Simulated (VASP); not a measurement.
# TiSi16 (a cell with a defect) in VASP: single point with PBE

Aim: the single point of TiSi16 (a cell with a defect) with PBE.

Program: VASP 6.6.1. These are calculated values, not measurements. Logs are shortened: lines on timing, memory, paths and dates and some standing lists are left out, and cuts for length are marked.

### Step 1. The cell of the first run

The cell holds a defect, 17 atoms: a = 7.679 Å, b = 7.679 Å, c = 7.679 Å, α = 60.00°, β = 60.00°, γ = 60.00°.

### Step 2. Single point, PBE

The input, INCAR:

```
SYSTEM = TiSi16
ALGO = Normal
EDIFF = 1E-6
ENCUT = 400
GGA = PE
GGA_COMPAT = .FALSE.
ISIF = 2
ISMEAR = 0
LASPH = .TRUE.
LCHARG = .FALSE.
LREAL = .FALSE.
LWAVE = .FALSE.
NBANDS = 52
NELM = 120
PREC = Accurate
SIGMA = 0.05
```

The input, KPOINTS:

```
k-points
0
G
  2 2 2
  0 0 0
```

The input, POSCAR:

```
TiSi16
1.0
    0.0000000000      5.4300000000      5.4300000000
    5.4300000000      0.0000000000      5.4300000000
    5.4300000000      5.4300000000      0.0000000000
Si Ti
16 1
Direct
    0.0129925414     -0.0387396869      0.0129004604
    0.1167786372      0.1199206262      0.1166421731
   -0.0277706262      0.0107102210      0.5085796501
    0.1167342541      0.1199611418      0.6467151013
    0.0002333333      0.4920476980      0.0002250460
    0.1367742173      0.5897920810      0.1367745856
    0.0002116022      0.4920869245      0.5076084715
    0.1126888582      0.6339645488      0.6267417127
    0.5086891344      0.0105631676     -0.0278429098
    0.6467976980      0.1198695212      0.1166719153
    0.5086216390      0.0106365562      0.5086249540
    0.6119654696      0.1642610497      0.6119105893
    0.5076123389      0.4919992634      0.0002497238
    0.6267465930      0.6338537753      0.1127441989
    0.4889923573      0.5330695212      0.4890418969
    0.6267222836      0.6339069982      0.6267685083
    0.3515177716     -0.0543652855      0.3514470534
```

Potentials or basis: VASP PAW PBE potentials, release 64 (Si, Ti_sv).

Started as:

```bash
cat potpaw_PBE.64/Si/POTCAR potpaw_PBE.64/Ti_sv/POTCAR > POTCAR
mpirun -np 1 vasp_std > vasp.out
```

OUTCAR:

```text
SYSTEM = TiSi16
   EDIFF = 1E-6
   ENCUT = 400
   GGA = PE
   ISIF = 2
   ISMEAR = 0
   LASPH = .TRUE.
   LREAL = .FALSE.
   NELM = 120
   PREC = Accurate

 ion  position               nearest neighbor table
   1  0.013  0.961  0.013-   2 2.31  10 2.31   4 2.31   6 2.33
   2  0.117  0.120  0.117-   1 2.31   5 2.34   9 2.46   3 2.46  17 2.59
   3  0.972  0.011  0.509-  12 2.27   8 2.36  17 2.41   4 2.46   2 2.46
   4  0.117  0.120  0.647-   1 2.31   7 2.34  11 2.46   3 2.46  17 2.59
   5  0.000  0.492  0.000-   6 2.33   2 2.34  14 2.34   8 2.34
   6  0.137  0.590  0.137-   1 2.33  13 2.33   5 2.33   7 2.33
   7  0.000  0.492  0.508-   6 2.33   4 2.34  16 2.34   8 2.34
   8  0.113  0.634  0.627-   5 2.34   7 2.34   3 2.36  15 2.37  17 3.00
   9  0.509  0.011  0.972-  12 2.27  14 2.36  17 2.41   2 2.46  10 2.46
  10  0.647  0.120  0.117-   1 2.31  13 2.34   9 2.46  11 2.46  17 2.59
  11  0.509  0.011  0.509-  12 2.27  16 2.36  17 2.41   4 2.46  10 2.46
  12  0.612  0.164  0.612-  11 2.27   9 2.27   3 2.27  15 2.31
  13  0.508  0.492  0.000-   6 2.33  10 2.34  14 2.34  16 2.34
  14  0.627  0.634  0.113-  13 2.34   5 2.34   9 2.36  15 2.37  17 3.00
  15  0.489  0.533  0.489-  12 2.31  16 2.37   8 2.37  14 2.37  17 2.59
  16  0.627  0.634  0.627-  13 2.34   7 2.34  11 2.36  15 2.37  17 3.00
  17  0.352  0.946  0.351-   3 2.41  11 2.41   9 2.41  15 2.59  10 2.59   2 2.59   4 2.59   8 3.00
                            14 3.00  16 3.00

  LATTYP: Found a face centered cubic cell.
 ALAT       =    10.8600000000

  Lattice vectors:

 A1 = (   0.0000000000,   5.4300000000,   5.4300000000)
 A2 = (   5.4300000000,   0.0000000000,   5.4300000000)
 A3 = (   5.4300000000,   5.4300000000,   0.0000000000)

Analysis of symmetry for initial positions (statically):
=====================================================================
 Subroutine PRICEL returns:
 Original cell was already a primitive cell.

 Routine SETGRP: Setting up the symmetry group for a
 face centered cubic supercell.

 Subroutine GETGRP returns: Found  1 space group operations
 (whereof  1 operations were pure point group operations)
 out of a pool of 48 trial point group operations.

The static configuration has the point symmetry C_1 .

Analysis of symmetry for dynamics (positions and initial velocities):
=====================================================================
 Subroutine PRICEL returns:
 Original cell was already a primitive cell.

 Routine SETGRP: Setting up the symmetry group for a
 face centered cubic supercell.

 Subroutine GETGRP returns: Found  1 space group operations
 (whereof  1 operations were pure point group operations)
 out of a pool of 48 trial point group operations.

The dynamic configuration has the point symmetry C_1 .

 Subroutine INISYM returns: Found  1 space group operations
 (whereof  1 operations are pure point group operations),
 and found     1 'primitive' translations

----------------------------------------------------------------------------------------

                                     Primitive cell

  volume of cell :     320.2060

  direct lattice vectors                    reciprocal lattice vectors
     0.000000000  5.430000000  5.430000000    -0.092081031  0.092081031  0.092081031
     5.430000000  0.000000000  5.430000000     0.092081031 -0.092081031  0.092081031
     5.430000000  5.430000000  0.000000000     0.092081031  0.092081031 -0.092081031

  length of vectors
     7.679179644  7.679179644  7.679179644     0.159489025  0.159489025  0.159489025

  position of ions in fractional coordinates (direct lattice)
     0.012992541  0.961260313  0.012900460
     0.116778637  0.119920626  0.116642173
     0.972229374  0.010710221  0.508579650
     0.116734254  0.119961142  0.646715101
     0.000233333  0.492047698  0.000225046
     0.136774217  0.589792081  0.136774586
[... 9 lines left out ...]
     0.626722284  0.633906998  0.626768508
     0.351517772  0.945634715  0.351447053

  ion indices of the primitive-cell ions
   primitive index   ion index
                 1           1
                 2           2
                 3           3
                 4           4
                 5           5
                 6           6
[... 9 lines left out ...]
                16          16
                17          17

----------------------------------------------------------------------------------------

 KPOINTS: k-points

Automatic generation of k-mesh.
 Grid dimensions read from file:
 generate k-points for:    2    2    2

 Generating k-lattice:

  Cartesian coordinates                     Fractional coordinates (reciprocal lattice)
    -0.046040516  0.046040516  0.046040516     0.500000000  0.000000000  0.000000000
     0.046040516 -0.046040516  0.046040516     0.000000000  0.500000000  0.000000000
     0.046040516  0.046040516 -0.046040516     0.000000000  0.000000000  0.500000000

  Length of vectors
     0.079744512  0.079744512  0.079744512

  Shift w.r.t. Gamma in fractional coordinates (k-lattice)
     0.000000000  0.000000000  0.000000000

 Subroutine IBZKPT returns following result:
 ===========================================

 Found      8 irreducible k-points:

 Following reciprocal coordinates:
            Coordinates               Weight
  0.000000  0.000000  0.000000      1.000000
  0.500000  0.000000  0.000000      1.000000
  0.000000  0.500000  0.000000      1.000000
  0.000000  0.000000  0.500000      1.000000
  0.500000  0.500000  0.500000      1.000000
  0.500000  0.500000  0.000000      1.000000
  0.000000  0.500000  0.500000      1.000000
  0.500000  0.000000  0.500000      1.000000
   k-points           NKPTS =      8   k-points in BZ     NKDIM =      8   number of bands    NBANDS=     52
   number of dos      NEDOS =    301   number of ions     NIONS =     17
   total plane-waves  NPLWV = 125000
   dimension x,y,z NGX =    50 NGY =   50 NGZ =   50
   dimension x,y,z NGXF=   100 NGYF=  100 NGZF=  100
   ions per type =              16   1
   NGX,Y,Z   is equivalent  to a cutoff of  10.82, 10.82, 10.82 a.u.
   NGXF,Y,Z  is equivalent  to a cutoff of  21.65, 21.65, 21.65 a.u.
 SYSTEM =  TiSi16
   PREC   = accura    normal or accurate (medium, high low for compatibility)
   ISTART =      0    job   : 0-new  1-cont  2-samecut
   ICHARG =      2    charge: 1-file 2-atom 10-const
   ISPIN  =      1    spin polarized calculation?
   LNONCOLLINEAR =      F non collinear calculations
   LSORBIT =      F    spin-orbit coupling
   LASPH  =      T    aspherical Exc in radial PAW
   ENCUT  =  400.0 eV  29.40 Ry    5.42 a.u.  12.52 12.52 12.52*2*pi/ulx,y,z
   NELM   =    120;   NELMIN=  2; NELMDL= -5     # of ELM steps
   EDIFF  = 0.1E-05   stopping-criterion for ELM
   LREAL  =      F    real-space projection
   EDIFFG = 0.1E-04   stopping-criterion for IOM
   NSW    =      0    number of steps for IOM
   IBRION =     -1    ionic relax: 0-MD 1-quasi-New 2-CG
   NFREE  =      0    steps in history (QN), initial steepest desc. (CG)
   ISIF   =      2    stress and relaxation
   ISYM   =      2    0-nonsym 1-usesym 2-fastsym
   POTIM  = 0.5000    time-step for ionic-motion
   TEBEG  =    0.0;   TEEND  =   0.0 temperature during run
   PSTRESS=    0.0 pullay stress
   NELECT =      76.0000    total number of electrons
   NUPDOWN=      -1.0000    fix difference up-down
   EMIN   =  10.00;   EMAX   =-10.00  energy-range for DOS
   EFERMI =   0.00;   METHOD = LEGACY
   ISMEAR =     0;   SIGMA  =   0.05  broadening in eV -4-tet -1-fermi 0-gaus
   EFERMI_NEDOS =   21; number of points for ismear=-14 and -15
   IALGO  =     38    algorithm
   IMIX   =      4    mixing-type and parameters
     AMIX     =   0.40;   BMIX     =  1.00
     AMIX_MAG =   1.60;   BMIX_MAG =  1.00
  volume/ion in A,a.u.               =      18.84       127.11
  Fermi-wavevector in a.u.,A,eV,Ry     =   1.013607  1.915439 13.978610  1.027399
  Thomas-Fermi vector in A             =   2.146786
   LORBIT       =      0    0 simple, 1 ext, 2 COOP (PROOUT), +10 PAW based schemes
   GGA     = PE    functional components
   LHFCALC =     F    Hartree Fock is set to
   AEXX    =    0.0000 exact exchange contribution
   IVDW    =     0    specifies the selected vdW correction
   LEPSILON=     F    determine dielectric tensor
   LRPA    =     F    only Hartree local field effects (RPA)
 non-spin polarized calculation
 Gauss-broadening in eV      SIGMA  =   0.05
  energy-cutoff  :      400.00
  volume of cell :      320.21
 maximum number of plane-waves:      5817
   NGX = 25   NGY = 25   NGZ = 25

 number of electron      76.0000000 magnetization

 Free energy of the ion-electron system (eV)
  ---------------------------------------------------
  ext. energy  EPLUGINS =         0.00000000
  ---------------------------------------------------
  free energy    TOTEN  =       -91.60608543 eV

  energy without entropy =      -91.58178403  energy(sigma->0) =      -91.59393473

 E-fermi :   6.8925     XC(G=0):  -9.7595

 val. band max:        6.8569311949   @ k =   0.0000   0.0000   0.0000
 cond. band min:       6.8978126990   @ k =   0.5000   0.0000   0.0000
 fundamental gap:      0.0408815041
 Fermi energy:         6.8924923649

 k-point     1 :       0.0000    0.0000    0.0000
  band No.  band energies     occupation
      1     -49.9133      2.00000
      2     -26.3192      2.00000
      3     -26.2746      2.00000
      4     -26.2744      2.00000
      5      -5.6984      2.00000
      6      -3.5059      2.00000
[... 42 lines left out ...]
     49       8.2963      0.00000
     50       8.6095      0.00000

 k-point     2 :       0.5000    0.0000    0.0000
  band No.  band energies     occupation
      1     -49.9133      2.00000
      2     -26.3192      2.00000
      3     -26.2746      2.00000
      4     -26.2744      2.00000
      5      -4.9802      2.00000
      6      -4.7869      2.00000
[... 310 lines left out ...]
 k-point     8 :       0.5000    0.0000    0.5000
  band No.  band energies     occupation
      1     -49.9132      2.00000
      2     -26.3192      2.00000
      3     -26.2746      2.00000
      4     -26.2744      2.00000
      5      -4.6613      2.00000
      6      -4.5765      2.00000
[... 42 lines left out ...]
     49       9.8907      0.00000
     50      10.5154      0.00000
 [bands above 50 left out]

------------------------ aborting loop because EDIFF is reached ----------------------------------------

  FORCE on cell =-STRESS in cart. coord.  units (eV):
  Direction    XX          YY          ZZ          XY          YZ          ZX
  --------------------------------------------------------------------------------------
  -------------------------------------------------------------------------------------
  Total        8.3852411      8.3867622      8.3895806      0.8121711      0.8182977     -0.8133615
  in kB       41.9562489     41.9638597     41.9779618      4.0637655      4.0944202     -4.0697215
  external PRESSURE =      41.9660235 kB  Pullay stress =       0.0000000 kB

 VOLUME and BASIS-vectors are now :
 -----------------------------------------------------------------------------
  energy-cutoff  :      400.00
  volume of cell :      320.21
      direct lattice vectors                 reciprocal lattice vectors
     0.000000000  5.430000000  5.430000000    -0.092081031  0.092081031  0.092081031
     5.430000000  0.000000000  5.430000000     0.092081031 -0.092081031  0.092081031
     5.430000000  5.430000000  0.000000000     0.092081031  0.092081031 -0.092081031

 POSITION                                       TOTAL-FORCE (eV/Angst)
 -----------------------------------------------------------------------------------
      5.28969      0.14060      5.29019         0.059916     -0.060026      0.059993
      1.28454      1.26747      1.28528         0.104349      0.034787      0.103545
      2.81974      8.04079      5.33736         0.120494     -0.120629      0.210998
      4.16305      4.14553      1.28526        -0.034897     -0.103834      0.103602
      2.67304      0.00249      2.67309         0.081634     -0.055152      0.081616
      3.94526      1.48537      3.94525         0.066799     -0.066887      0.066988
[... 9 lines left out ...]
      6.84547      6.80646      6.84522         0.103150     -0.048428      0.103404
      7.04315      3.81710      7.04354        -1.290660      1.290611     -1.290760
 -----------------------------------------------------------------------------------
    total drift:                               -0.000151      0.000138     -0.000150

  FREE ENERGIE OF THE ION-ELECTRON SYSTEM (eV)
  ---------------------------------------------------
  free  energy   TOTEN  =       -91.6060854349 eV

  energy  without entropy=      -91.5817840334  energy(sigma->0) =      -91.59393473
```

It took 3 min on 1 thread of Intel Xeon (Emerald Rapids), shared host; peak memory 0.37 GiB.

Results:

| Property | Result |
| --- | --- |
| Free energy | -91.6061 eV |
| Pressure | 4.2 GPa |
| Largest force | 2.236 eV/Å |
| Band gap on the k mesh | zero (bands 38 and 39 overlap by 0.30 eV) |

Forces in eV/Å, atoms in the order of the input:
```
Si   0.060 -0.060  0.060
Si   0.104  0.035  0.104
Si   0.120 -0.121  0.211
Si  -0.035 -0.104  0.104
Si   0.082 -0.055  0.082
Si   0.067 -0.067  0.067
Si   0.055 -0.082  0.082
Si   0.103 -0.103  0.048
Si   0.212 -0.120  0.120
Si   0.104 -0.104 -0.035
Si   0.120 -0.211  0.121
Si   0.076 -0.076  0.076
Si   0.082 -0.082  0.055
Si   0.048 -0.103  0.104
Si  -0.011  0.011 -0.011
Si   0.103 -0.048  0.103
Ti  -1.291  1.291 -1.291
```

Caveat: the k points lie up to 0.50 Å⁻¹ apart.

The gap in the log of VASP goes by the Fermi energy; the results here count the filled bands.